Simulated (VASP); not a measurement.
Here is a VASP 6.6.1 calculation.

The input INCAR:

```
ALGO = Normal ; DIPOL = 0.5 0.5 0.432
EDIFF = 1E-6 ; ENCUT = 520
GGA = PS ; GGA_COMPAT = False
IDIPOL = 3 ; ISIF = 2
ISMEAR = 1 ; IVDW = 12
LASPH = True ; LCHARG = False
LDIPOL = True ; LREAL = False
LWAVE = False ; NBANDS = 24
NELM = 120 ; NELMDL = -8
PREC = Accurate ; SIGMA = 0.1
```

Contents of KPOINTS:

```
k-points
0
Gamma
  15 15 1
```

POSCAR

```
Cu
1.0
    2.4583702521      0.0000000000      0.0000000000
   -1.2291851261      2.1290110902      0.0000000000
    0.0000000000      0.0000000000     20.9526120471
Cu
3
Direct
    0.0000000000      0.0000000000      0.3340872243
    0.6666666667      0.3333333333      0.4317415834
    0.3333333333      0.6666666667      0.5289411664
```

Potentials or basis: VASP PAW PBE potentials, release 64 (Cu).

The run is started by

```bash
$ cat potpaw_PBE.64/Cu/POTCAR > POTCAR
$ mpirun -np 1 vasp_std > vasp.out
```

**Question.** Predict the largest force.

**Answer.** 0.082 eV/Å.

**Question.** Predict the band gap on the k mesh.

**Answer.** Zero (an odd number of electrons rules out a gap without spin polarisation).

Forces on the atoms (eV/Å):
```
Cu   0.000  0.000 -0.036
Cu   0.000  0.000 -0.046
Cu   0.000  0.000  0.082
```

Caveat: the PAW data sets were made with another functional, which shifts forces and pressure a little.

Time and hardware: the PBEsol+D3(BJ) single point behind this (3 atoms in its input) took 1.7 min on one MPI rank of Intel Xeon 8481C. The host was shared with other jobs.
